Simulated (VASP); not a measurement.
Runs of VASP 6.6.1 on BiAs (zincblende type). The structure is that of space group F-43m (No. 216), or close to it. The cells are those of the table. 

```csv
task,level,potentials or basis,spin,cell,cutoff (eV),gap on the mesh (eV),pressure (GPa)
electric field gradients,LDA,"VASP PAW LDA potentials, release 64 (Bi_d, As)",off,"a = 4.742 Å, angles 60.0°, 2 atoms",520,none,-2.8
single point,PBE,"VASP PAW PBE potentials, release 64 (Bi_d, As)","non-collinear, zero start, SOC","a = 4.742 Å, angles 60.0°, 2 atoms",520,-,0.5
single point,PBEsol,"VASP PAW PBE potentials, release 64 (Bi_d, As)",off,"a = 4.678 Å, angles 60.0°, 2 atoms",500,none,(a)
single point,LDA,"VASP PAW LDA potentials, release 64 (Bi_d, As)",off,"a = 4.742 Å, angles 60.0°, 2 atoms",520,none,-2.8
single point,PBE,"VASP PAW PBE potentials, release 64 (Bi_d, As)",off,"a = 4.742 Å, angles 60.0°, 2 atoms",520,none,0.0
```

Alike in all rows: k mesh 10 × 10 × 10; smearing fermi-dirac 0.03 eV.

Problem. Estimate the missing entries.

Solution. (a) -0.2.

Caveats: spin-orbit coupling is left out, which moves the levels of the heavy elements (at least some runs); the PAW data sets were made with another functional, which shifts forces and pressure a little (at least some runs).

A k mesh can miss the band edges, and rows without SOC leave out spin-orbit coupling on As, Bi.

A gap of «none» marks levels without a gap at the run's occupations.

Cost: 5 timed runs behind this (inputs of 2 atoms) needed 38 s to 9.5 min of wall time each (median 70 s), on one MPI rank of Intel Xeon (Emerald Rapids) or Intel Xeon 8481C. Among them: PBEsol single point, 38 s; LDA single point, 67 s; PBE single point, 85 s; PBE single point with spin-orbit coupling, 9.5 min. The times give a sense of scale, and aren't a controlled comparison. The hosts were shared, so the times are rough.
